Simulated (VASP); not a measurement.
# Ga3SbSe4 (P-62m) in VASP: single point with PBE

Aim: the single point of Ga3SbSe4 with PBE.

Everything below comes from runs of VASP 6.6.1. Logs are shortened: lines on timing, memory, paths and dates and some standing lists are left out, and cuts for length are marked.

**1. The cell of the first run**

Symmetry: P-62m, No. 189, hexagonal system. Conventional cell: a = 8.140 Å, b = 8.140 Å, c = 5.415 Å, α = 90.00°, β = 90.00°, γ = 120.00°. Ga (site symmetry m2m) has 3 Se at 2.32 to 2.95 Å and 1 Sb at 2.65 Å within 3.1 Å. Sb (site symmetry -62m) has 3 Ga at 2.65 Å and 5 Se at 2.71 to 3.17 Å within 3.5 Å. Within 3.6 Å of Se (site symmetry -62m) lie 2 Sb at 2.71 Å. Se (site symmetry m2m) has 3 Ga at 2.32 to 2.95 Å and 1 Sb at 3.17 Å within 3.2 Å.

The cell was generated, and may not be a known phase.

**2. Single point, PBE**

INCAR reads:

```
SYSTEM = Ga3SbSe4
  PREC = Accurate
  ENCUT = 500
  EDIFF = 1E-6
  ISMEAR = 0
  SIGMA = 0.15
  LREAL = .FALSE.
  LASPH = .TRUE.
  NELM = 120
  ALGO = Normal
  ISIF = 2
  LWAVE = .FALSE.
  LCHARG = .TRUE.
  GGA = PE
  LELF = .TRUE.
  LVHAR = .TRUE.
  NBANDS = 44
  GGA_COMPAT = .FALSE.
```

KPOINTS reads:

```
regular mesh
0
G
  2 2 3
  0 0 0
```

POSCAR reads:

```
Ga3SbSe4
1.0
    8.1400280783     -0.0000000032      0.0000000000
   -4.0700140364      7.0494711049      0.0000000000
    0.0000000000      0.0000000000      5.4153470886
Ga Sb Se
3 1 4
Direct
    0.3254641740      0.0000000000      0.5000000000
    0.0000000000      0.3254641740      0.5000000000
    0.6745358260      0.6745358260      0.5000000000
    0.0000000000      0.0000000000      0.5000000000
    0.0000000000      0.0000000000      0.0000000000
    0.6099541431      0.0000000000      0.5000000000
    0.0000000000      0.6099541431      0.5000000000
    0.3900458569      0.3900458569      0.5000000000
```

Potentials or basis: VASP PAW PBE potentials, release 64 (Ga_d, Sb, Se).

The run is started by

```bash
cat potpaw_PBE.64/Ga_d/POTCAR potpaw_PBE.64/Sb/POTCAR potpaw_PBE.64/Se/POTCAR > POTCAR
mpirun -np 1 vasp_std > vasp.out
```

OUTCAR:

```text
SYSTEM = Ga3SbSe4
   PREC = Accurate
   ENCUT = 500
   EDIFF = 1E-6
   ISMEAR = 0
   LREAL = .FALSE.
   LASPH = .TRUE.
   NELM = 120
   ISIF = 2
   GGA = PE

 ion  position               nearest neighbor table
   1  0.325  0.000  0.500-   6 2.32   4 2.65
   2  0.000  0.325  0.500-   7 2.32   4 2.65
   3  0.675  0.675  0.500-   8 2.32   4 2.65
   4  0.000  0.000  0.500-   3 2.65   2 2.65   1 2.65   5 2.71   5 2.71   8 3.17   7 3.17   6 3.17

   5  0.000  0.000  0.000-   4 2.71   4 2.71
   6  0.610  0.000  0.500-   1 2.32   4 3.17
   7  0.000  0.610  0.500-   2 2.32   4 3.17
   8  0.390  0.390  0.500-   3 2.32   4 3.17

  LATTYP: Found a hexagonal cell.
 ALAT       =     8.1400280783
 C/A-ratio  =     0.6652737603

  Lattice vectors:

 A1 = (   8.1400280783,  -0.0000000032,   0.0000000000)
 A2 = (  -4.0700140364,   7.0494711049,   0.0000000000)
 A3 = (   0.0000000000,   0.0000000000,   5.4153470886)

Analysis of symmetry for initial positions (statically):
=====================================================================
 Subroutine PRICEL returns:
 Original cell was already a primitive cell.

 Routine SETGRP: Setting up the symmetry group for a
 hexagonal supercell.

 Subroutine GETGRP returns: Found 12 space group operations
 (whereof 12 operations were pure point group operations)
 out of a pool of 24 trial point group operations.

The static configuration has the point symmetry D_3h.

Analysis of symmetry for dynamics (positions and initial velocities):
=====================================================================
 Subroutine PRICEL returns:
 Original cell was already a primitive cell.

 Routine SETGRP: Setting up the symmetry group for a
 hexagonal supercell.

 Subroutine GETGRP returns: Found 12 space group operations
 (whereof 12 operations were pure point group operations)
 out of a pool of 24 trial point group operations.

The dynamic configuration has the point symmetry D_3h.

 Subroutine INISYM returns: Found 12 space group operations
 (whereof 12 operations are pure point group operations),
 and found     1 'primitive' translations

----------------------------------------------------------------------------------------

                                     Primitive cell

  volume of cell :     310.7483

  direct lattice vectors                    reciprocal lattice vectors
     8.140028078 -0.000000003  0.000000000     0.122849699  0.070927307  0.000000000
    -4.070014036  7.049471105  0.000000000     0.000000000  0.141854614  0.000000000
     0.000000000  0.000000000  5.415347089     0.000000000  0.000000000  0.184660371

  length of vectors
     8.140028078  8.140028078  5.415347089     0.141854614  0.141854614  0.184660371

  position of ions in fractional coordinates (direct lattice)
     0.325464174  0.000000000  0.500000000
     0.000000000  0.325464174  0.500000000
     0.674535826  0.674535826  0.500000000
     0.000000000  0.000000000  0.500000000
     0.000000000  0.000000000  0.000000000
     0.609954143  0.000000000  0.500000000
     0.000000000  0.609954143  0.500000000
     0.390045857  0.390045857  0.500000000

  ion indices of the primitive-cell ions
   primitive index   ion index
                 1           1
                 2           2
                 3           3
                 4           4
                 5           5
                 6           6
                 7           7
                 8           8

----------------------------------------------------------------------------------------

 KPOINTS: regular mesh

Automatic generation of k-mesh.
 Grid dimensions read from file:
 generate k-points for:    2    2    3

 Generating k-lattice:

  Cartesian coordinates                     Fractional coordinates (reciprocal lattice)
     0.061424850  0.035463653  0.000000000     0.500000000  0.000000000  0.000000000
     0.000000000  0.070927307  0.000000000     0.000000000  0.500000000  0.000000000
     0.000000000  0.000000000  0.061553457     0.000000000  0.000000000  0.333333333

  Length of vectors
     0.070927307  0.070927307  0.061553457

  Shift w.r.t. Gamma in fractional coordinates (k-lattice)
     0.000000000  0.000000000  0.000000000

 Subroutine IBZKPT returns following result:
 ===========================================

 Found      4 irreducible k-points:

 Following reciprocal coordinates:
            Coordinates               Weight
  0.000000  0.000000  0.000000      1.000000
  0.500000  0.000000  0.000000      3.000000
  0.000000  0.000000  0.333333      2.000000
  0.500000  0.000000  0.333333      6.000000
   k-points           NKPTS =      4   k-points in BZ     NKDIM =      4   number of bands    NBANDS=     44
   number of dos      NEDOS =    301   number of ions     NIONS =      8
   total plane-waves  NPLWV = 144000
   dimension x,y,z NGX =    60 NGY =   60 NGZ =   40
   dimension x,y,z NGXF=   120 NGYF=  120 NGZF=   80
   ions per type =               3   1   4
   NGX,Y,Z   is equivalent  to a cutoff of  12.25, 12.25, 12.28 a.u.
   NGXF,Y,Z  is equivalent  to a cutoff of  24.51, 24.51, 24.56 a.u.
 SYSTEM =  Ga3SbSe4
   PREC   = accura    normal or accurate (medium, high low for compatibility)
   ISTART =      0    job   : 0-new  1-cont  2-samecut
   ICHARG =      2    charge: 1-file 2-atom 10-const
   ISPIN  =      1    spin polarized calculation?
   LNONCOLLINEAR =      F non collinear calculations
   LSORBIT =      F    spin-orbit coupling
   LASPH  =      T    aspherical Exc in radial PAW
   ENCUT  =  500.0 eV  36.75 Ry    6.06 a.u.  14.84 14.84  9.87*2*pi/ulx,y,z
   NELM   =    120;   NELMIN=  2; NELMDL= -5     # of ELM steps
   EDIFF  = 0.1E-05   stopping-criterion for ELM
   LREAL  =      F    real-space projection
   EDIFFG = 0.1E-04   stopping-criterion for IOM
   NSW    =      0    number of steps for IOM
   IBRION =     -1    ionic relax: 0-MD 1-quasi-New 2-CG
   NFREE  =      0    steps in history (QN), initial steepest desc. (CG)
   ISIF   =      2    stress and relaxation
   ISYM   =      2    0-nonsym 1-usesym 2-fastsym
   POTIM  = 0.5000    time-step for ionic-motion
   TEBEG  =    0.0;   TEEND  =   0.0 temperature during run
   PSTRESS=    0.0 pullay stress
   NELECT =      68.0000    total number of electrons
   NUPDOWN=      -1.0000    fix difference up-down
   EMIN   =  10.00;   EMAX   =-10.00  energy-range for DOS
   EFERMI =   0.00;   METHOD = LEGACY
   ISMEAR =     0;   SIGMA  =   0.15  broadening in eV -4-tet -1-fermi 0-gaus
   EFERMI_NEDOS =   21; number of points for ismear=-14 and -15
   IALGO  =     38    algorithm
   IMIX   =      4    mixing-type and parameters
     AMIX     =   0.40;   BMIX     =  1.00
     AMIX_MAG =   1.60;   BMIX_MAG =  1.00
  volume/ion in A,a.u.               =      38.84       262.13
  Fermi-wavevector in a.u.,A,eV,Ry     =   0.986525  1.864262 13.241627  0.973232
  Thomas-Fermi vector in A             =   2.117912
   LORBIT       =      0    0 simple, 1 ext, 2 COOP (PROOUT), +10 PAW based schemes
   GGA     = PE    functional components
   LHFCALC =     F    Hartree Fock is set to
   AEXX    =    0.0000 exact exchange contribution
   IVDW    =     0    specifies the selected vdW correction
   LEPSILON=     F    determine dielectric tensor
   LRPA    =     F    only Hartree local field effects (RPA)
 non-spin polarized calculation
 Gauss-broadening in eV      SIGMA  =   0.15
  energy-cutoff  :      500.00
  volume of cell :      310.75
 maximum number of plane-waves:      7900
 NGX is ok and might be reduce to    60

 number of electron      68.0000033 magnetization

 Free energy of the ion-electron system (eV)
  ---------------------------------------------------
  ext. energy  EPLUGINS =         0.00000000
  ---------------------------------------------------
  free energy    TOTEN  =       -26.16047225 eV

  energy without entropy =      -26.13340401  energy(sigma->0) =      -26.14693813

 E-fermi :   0.2514     XC(G=0):  -7.1035

 val. band max:        0.1799460387   @ k =   0.5000   0.0000   0.0000
 cond. band min:       0.4977965912   @ k =   0.0000   0.0000   0.0000
 fundamental gap:      0.3178505526
 Fermi energy:         0.2514381651

 k-point     1 :       0.0000    0.0000    0.0000
  band No.  band energies     occupation
      1     -14.8614      2.00000
      2     -14.8125      2.00000
      3     -14.8125      2.00000
      4     -14.6980      2.00000
      5     -14.6980      2.00000
      6     -14.6915      2.00000
[... 36 lines left out ...]
     43       4.7092      0.00000
     44       6.8131      0.00000

 k-point     2 :       0.5000    0.0000    0.0000
  band No.  band energies     occupation
      1     -14.8476      2.00000
      2     -14.8188      2.00000
      3     -14.8176      2.00000
      4     -14.7007      2.00000
      5     -14.6932      2.00000
      6     -14.6918      2.00000
[... 36 lines left out ...]
     43       5.2475      0.00000
     44       5.6578      0.00000

 k-point     3 :       0.0000    0.0000    0.3333
  band No.  band energies     occupation
      1     -14.8584      2.00000
      2     -14.8124      2.00000
      3     -14.8124      2.00000
      4     -14.6977      2.00000
      5     -14.6977      2.00000
      6     -14.6915      2.00000
[... 36 lines left out ...]
     43       4.4674      0.00000
     44       5.9037      0.00000

 k-point     4 :       0.5000    0.0000    0.3333
  band No.  band energies     occupation
      1     -14.8454      2.00000
      2     -14.8187      2.00000
      3     -14.8175      2.00000
      4     -14.7002      2.00000
      5     -14.6930      2.00000
      6     -14.6919      2.00000
[... 36 lines left out ...]
     43       4.7774      0.00000
     44       5.5502      0.00000

------------------------ aborting loop because EDIFF is reached ----------------------------------------

  FORCE on cell =-STRESS in cart. coord.  units (eV):
  Direction    XX          YY          ZZ          XY          YZ          ZX
  --------------------------------------------------------------------------------------
  -------------------------------------------------------------------------------------
  Total        0.5930860      0.5930860      0.1081902     -0.0000000      0.0000000      0.0000000
  in kB        3.0578735      3.0578735      0.5578144     -0.0000000      0.0000000      0.0000000
  external PRESSURE =       2.2245204 kB  Pullay stress =       0.0000000 kB

 VOLUME and BASIS-vectors are now :
 -----------------------------------------------------------------------------
  energy-cutoff  :      500.00
  volume of cell :      310.75
      direct lattice vectors                 reciprocal lattice vectors
     8.140028078 -0.000000003  0.000000000     0.122849699  0.070927307  0.000000000
    -4.070014036  7.049471105  0.000000000     0.000000000  0.141854614  0.000000000
     0.000000000  0.000000000  5.415347089     0.000000000  0.000000000  0.184660371

 POSITION                                       TOTAL-FORCE (eV/Angst)
 -----------------------------------------------------------------------------------
      2.64929     -0.00000      2.70767        -0.021647      0.000000      0.000000
     -1.32464      2.29435      2.70767         0.010823     -0.018746     -0.000000
      2.74537      4.75512      2.70767         0.010823      0.018746     -0.000000
      0.00000      0.00000      2.70767        -0.000000      0.000000     -0.000000
      0.00000      0.00000      0.00000        -0.000000      0.000000     -0.000000
      4.96504     -0.00000      2.70767         0.023629     -0.000000     -0.000000
     -2.48252      4.29985      2.70767        -0.011815      0.020464      0.000000
      1.58749      2.74962      2.70767        -0.011815     -0.020464     -0.000000
 -----------------------------------------------------------------------------------
    total drift:                               -0.000003     -0.000004      0.000000

  FREE ENERGIE OF THE ION-ELECTRON SYSTEM (eV)
  ---------------------------------------------------
  free  energy   TOTEN  =       -26.1604722511 eV

  energy  without entropy=      -26.1334040068  energy(sigma->0) =      -26.14693813
```

It took 2.5 min on 1 thread of Intel Xeon 8481C, shared host; peak memory 0.38 GiB.

What came out:

- Free energy: -26.1605 eV
- Pressure: 0.2 GPa
- Largest force: 0.024 eV/Å
- Band gap on the k mesh: zero (bands 34 and 35 overlap by 0.61 eV)

Forces in eV/Å, atoms in the order of the input:
```
Ga  -0.022  0.000  0.000
Ga   0.011 -0.019  0.000
Ga   0.011  0.019  0.000
Sb   0.000  0.000  0.000
Se   0.000  0.000  0.000
Se   0.024  0.000  0.000
Se  -0.012  0.020  0.000
Se  -0.012 -0.020  0.000
```

Stress tensor (GPa, compression positive):
```
0.31 0.00 0.00
0.00 0.31 0.00
0.00 0.00 0.06
```

Caveat: the k points lie up to 0.45 Å⁻¹ apart, too coarse for converged energies and pressures of a metal; spin-orbit coupling is left out, which moves the levels of the heavy elements.

The gap in the log of VASP goes by the Fermi energy; the results here count the filled bands.